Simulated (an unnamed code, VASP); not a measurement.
# As in VASP and in the unnamed code

File INCAR:

```
PREC = Accurate
ENCUT = 600
EDIFF = 1E-7
ISMEAR = -1
SIGMA = 0.05
LREAL = F
LASPH = T
NELM = 100
ALGO = Normal
ISIF = 3
LWAVE = F
LCHARG = F
GGA = PE
IBRION = 2
NSW = 100
EDIFFG = -0.005
```

File KPOINTS:

```
regular mesh
0
Gamma
  16 16 16
```

POSCAR

```
As
1.0
   -1.4378055050      1.4378055050      1.4378055050
    1.4378055050     -1.4378055050      1.4378055050
    1.4378055050      1.4378055050     -1.4378055050
As
1
Direct
    0.0000000000      0.0000000000      0.0000000000
```

Input for the unnamed code:

```yaml
crystal:
  lattice:
    - [-1.437805505, 1.437805505, 1.437805505]
    - [1.437805505, -1.437805505, 1.437805505]
    - [1.437805505, 1.437805505, -1.437805505]
  atoms:
    - { symbol: As, position: [0.0, 0.0, 0.0] }
kpoints:
  mp_grid: { grid: [16, 16, 16] }
scf:
  occupations: { method: fermi_dirac, width: 0.05 }
hamiltonian:
  xc: pbe
  pseudopotentials: { kind: paw }
output:
  forces: true
  stress: true
relax:
  f_tol: 0.005
  max_steps: 80
  cell: {}
```

Alike in both runs: task relaxation of cell and atoms; functional PBE; k mesh 16 × 16 × 16; occupations fermi-dirac, width 0.05 eV; no spin polarisation.

|  | VASP | unnamed code |
| --- | --- | --- |
| version | VASP 6.6.1 | unnamed code |
| potentials or method | VASP PAW PBE potentials, release 64 (As) | PAW with the unnamed code's default frozen-core files, scalar-relativistic |
| plane-wave cutoff (eV) | 600 | 420 |
| valence electrons in the cell | 5 | 15 |

VASP gave:

```
relaxed volume (Å³/atom)                                     : 19.12
relaxed cell length with the largest relative difference (Å) : 2.917
```

Task: Estimate the unnamed code's values.

Result: Relaxed volume (Å³/atom): 19.10; relaxed cell length with the largest relative difference (Å): 2.917.

VASP's potentials hold 5 valence electrons a cell and the unnamed code's 15, so a difference there can come from the potentials and not from the codes.

Noted on VASP's run: the volume moved by over 15 %.
